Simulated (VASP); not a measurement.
Wanted: the native input for a VASP 6.6.1 run.

```yaml
Task: single point
Functional: PBE
Potentials_or_basis: VASP PAW PBE potentials, release 64 (Cd, H)
Cutoff: 520 eV
k_mesh: 10 × 10 × 6
Occupations: gaussian, width 0.1 eV
Spin: no spin polarisation
Dipole_correction: no
k_mesh_for_the_DOS: 15 × 15 × 9
Occupations_for_the_DOS: tetrahedron
Further_INCAR_settings: ALGO = Normal; EDIFF = 1e-06; NBANDS = 18
```

CdH6:

```
Cd H
1.0
     3.85507    0.00000    0.00000
     0.00000    3.85507    0.00000
     0.00000    0.00000    7.40941
Cd H
1 6
Direct
  0.50000 0.50000 0.50000
  0.90302 0.50000 0.00000
  0.09698 0.50000 0.00000
  0.50000 0.90302 0.00000
  0.50000 0.09698 0.00000
  0.00000 0.50000 0.50000
  0.50000 0.00000 0.50000
```

The input as run:

POSCAR

```
CdH6
1.0
    3.8550715731      0.0000000000      0.0000000000
    0.0000000000      3.8550715731      0.0000000000
    0.0000000000      0.0000000000      7.4094146320
Cd H
1 6
Direct
    0.5000000000      0.5000000000      0.5000000000
    0.9030206357      0.5000000000      0.0000000000
    0.0969793643      0.5000000000      0.0000000000
    0.5000000000      0.9030206357      0.0000000000
    0.5000000000      0.0969793643      0.0000000000
    0.0000000000      0.5000000000      0.5000000000
    0.5000000000      0.0000000000      0.5000000000
```

INCAR.step1

```
SYSTEM = CdH6
PREC = Accurate ; ENCUT = 520
EDIFF = 1E-6 ; ISMEAR = 0
SIGMA = 0.1 ; LREAL = .False.
LASPH = .True. ; NELM = 100
ALGO = Normal ; ISIF = 2
LWAVE = .False. ; LCHARG = .True.
GGA = PE ; NBANDS = 18
```

KPOINTS.step1

```
Automatic mesh
0
Gamma
  10 10 6
  0 0 0
```

INCAR.step2

```
SYSTEM = CdH6
PREC = Accurate ; ENCUT = 520
EDIFF = 1E-6 ; ISMEAR = -5
SIGMA = 0.1 ; LREAL = .False.
LASPH = .True. ; NELM = 100
ALGO = Normal ; ISIF = 2
LWAVE = .False. ; LCHARG = .False.
GGA = PE ; LORBIT = 11
NBANDS = 18 ; NEDOS = 1001
ICHARG = 11
```

KPOINTS.step2

```
Automatic mesh
0
Gamma
  15 15 9
  0 0 0
```

Potentials or basis: VASP PAW PBE potentials, release 64 (Cd, H).

Command:

```sh
$ cat potpaw_PBE.64/Cd/POTCAR potpaw_PBE.64/H/POTCAR > POTCAR
$ cp INCAR.step1 INCAR
$ cp KPOINTS.step1 KPOINTS
$ mpirun -np 1 vasp_std > vasp.out
$ cp INCAR.step2 INCAR
$ cp KPOINTS.step2 KPOINTS
$ mpirun -np 1 vasp_std > vasp.out
```

It gave:

```json
{
  "Valence electrons inside the program's atomic spheres": "Cd 10.30; H 0.64, 0.51 (each value once)"
}
```

It took 2.6 min on 1 thread of Intel(R) Xeon(R) 6975P-C (Granite Rapids) (shared host), peak memory 0.44 GiB.
